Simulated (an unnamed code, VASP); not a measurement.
# One calculation of Sc2SbP3, two programs

Contents of INCAR:

```
SYSTEM = Sc2SbP3
PREC = Accurate
ENCUT = 600
EDIFF = 1E-7
ISMEAR = 0
SIGMA = 0.1
LREAL = .FALSE.
LASPH = .TRUE.
NELM = 100
ALGO = Normal
ISIF = 3
LWAVE = .FALSE.
LCHARG = .FALSE.
GGA = PE
IBRION = 2
NSW = 90
EDIFFG = -0.04
```

The input KPOINTS:

```
Automatic mesh
0
G
  6 6 6
  0 0 0
```

POSCAR

```
Sc2SbP3
1.0
    2.8496572100      1.6452503600      4.6944419100
   -2.8496572100      1.6452503600      4.6944419100
    0.0000000000     -3.2905007200      4.6944419100
Sc Sb P
2 1 3
Direct
    0.3777274200      0.3777274200      0.3777274200
    0.6222725800      0.6222725800      0.6222725800
    0.0000000000      0.0000000000      0.0000000000
    0.0000000000      0.5000000000      0.0000000000
    0.0000000000      0.0000000000      0.5000000000
    0.5000000000      0.0000000000      0.0000000000
```

Input for the unnamed code:

```yaml
crystal:
  lattice:
    - [2.84965721, 1.64525036, 4.69444191]
    - [-2.84965721, 1.64525036, 4.69444191]
    - [0.0, -3.29050072, 4.69444191]
  atoms:
    - { symbol: Sc, position: [0.37772742, 0.37772742, 0.37772742] }
    - { symbol: Sc, position: [0.62227258, 0.62227258, 0.62227258] }
    - { symbol: Sb, position: [0.0, 0.0, 0.0] }
    - { symbol: P, position: [0.0, 0.5, 0.0] }
    - { symbol: P, position: [0.0, 0.0, 0.5] }
    - { symbol: P, position: [0.5, 0.0, 0.0] }
basis:
  ecutwfc: 420
kpoints:
  mp_grid: { grid: [6, 6, 6] }
hamiltonian:
  xc: pbe
scf:
  occupations: { method: gaussian, width: 0.1 }
  lower_state_search: "off"
output:
  forces: true
  stress: true
  eigenvalues: true
relax:
  adjacent_minimum: "off"
  f_tol: 0.04
  max_steps: 70
  cell: { stress_tol: 0.4 }
```

Change from the starting cell: species swapped into the Ho2AlFe3 type (R-3m, No. 166).

Alike in both runs: task relaxation of cell and atoms; functional PBE; k mesh 6 × 6 × 6; occupations gaussian, width 0.1 eV; no spin polarisation.

```csv
,VASP,unnamed code
version,VASP 6.6.1,unnamed code
potentials or method,"VASP PAW PBE potentials, release 64 (Sc_sv, Sb, P)","scalar-relativistic, plane waves, PAW"
plane-wave cutoff (eV),600,420
valence electrons in the cell,42,52
```

|  | VASP | unnamed code | unnamed code less VASP |
| --- | --- | --- | --- |
| gap on the k mesh at the Fermi level, each at its own relaxed structure (eV) | none | none | - |
| relaxed volume (Å³/atom) | 20.27 | 20.26 | -0.013 |
| relaxed length of the cell vector where the two differ most in proportion (Å) | 6.998 | 7.006 | +0.0081 |

A gap of «none» marks a metal or a gap that the smearing closes. VASP's potentials hold 42 valence electrons a cell and the unnamed code's 52, so a difference there can come from the potentials and not from the codes.

Spin-orbit coupling is off throughout.

How long it took:

- unnamed code: 179 s of wall time on 1 thread of an Arm Neoverse V1, started by `dft run input.yaml --threads 1 --pin off --max-ram 2560MiB --backend cpu --events-out ev --progress --plain --runs-dir out`.

Each time is that of a single run on a shared host, so it is rough. The unnamed code's time covers its whole relaxation, of 18 steps. The unnamed code was a development build. These times show the scale of the cost.
